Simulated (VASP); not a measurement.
Si5Mo2: single point with PBE

Crystal: Si5Mo2.

```xyz
7
Lattice="4.9740 0.0000 0.0000 -2.4870 4.3076 0.0000 0.0000 0.0000 4.5655" Properties=species:S:1:pos:R:3 pbc="T T T"
Si    0.0000    0.0000    1.1810
Si    0.0000    0.0000    3.3845
Si    2.4870    0.0000    0.0000
Si   -1.2435    2.1538    0.0000
Si    1.2435    2.1538    0.0000
Mo    0.0000    2.8717    2.2807
Mo    2.4870    1.4359    2.2848
```

The cell was generated, and may not be a known phase.

| Quantity | Value |
| --- | --- |
| Program | VASP 6.6.1 |
| Task | single point |
| Functional | PBE |
| Potentials or basis | VASP PAW PBE potentials, release 64 (Si, Mo_sv) |
| Cutoff | 500 eV |
| k mesh | 4 × 4 × 3 |
| Occupations | gaussian, width 0.2 eV |
| Spin | no spin polarisation |
| Dipole correction | no |
| Further INCAR settings | ALGO = Normal; EDIFF = 1e-06; NBANDS = 33 |

```yaml
Pressure: 0.0 GPa
Largest_force: 0.007 eV/Å
Band_gap_on_the_k_mesh: zero (bands 24 and 25 overlap by 0.78 eV)
```

Forces on the atoms (eV/Å):
```
Si   0.000  0.000 -0.007
Si   0.000  0.000  0.007
Si   0.000  0.000  0.000
Si   0.000  0.000  0.000
Si   0.000  0.000  0.000
Mo   0.000  0.000  0.002
Mo   0.000  0.000 -0.002
```

Stress tensor (GPa, compression positive):
```
-0.01  0.00  0.00
 0.00 -0.01  0.00
 0.00  0.00  0.11
```

Levels at points of the mesh, in eV from the Fermi level:
| k point | band 22 | band 23 | band 24 | band 25 | band 26 | band 27 |
| --- | --- | --- | --- | --- | --- | --- |
| (0.00, 0.00, 0.00) | -1.19 | -1.19 | -0.95 | -0.69 | -0.69 | 1.04 |
| (0.50, 0.00, 0.00) | -0.80 | -0.33 | -0.03 | 0.71 | 1.12 | 1.36 |

Run time: 49 s on 1 thread of AMD EPYC (Zen 3) (shared host), peak memory 0.17 GiB.

Caveat: the k points lie up to 0.46 Å⁻¹ apart, too coarse for converged energies and pressures of a metal.
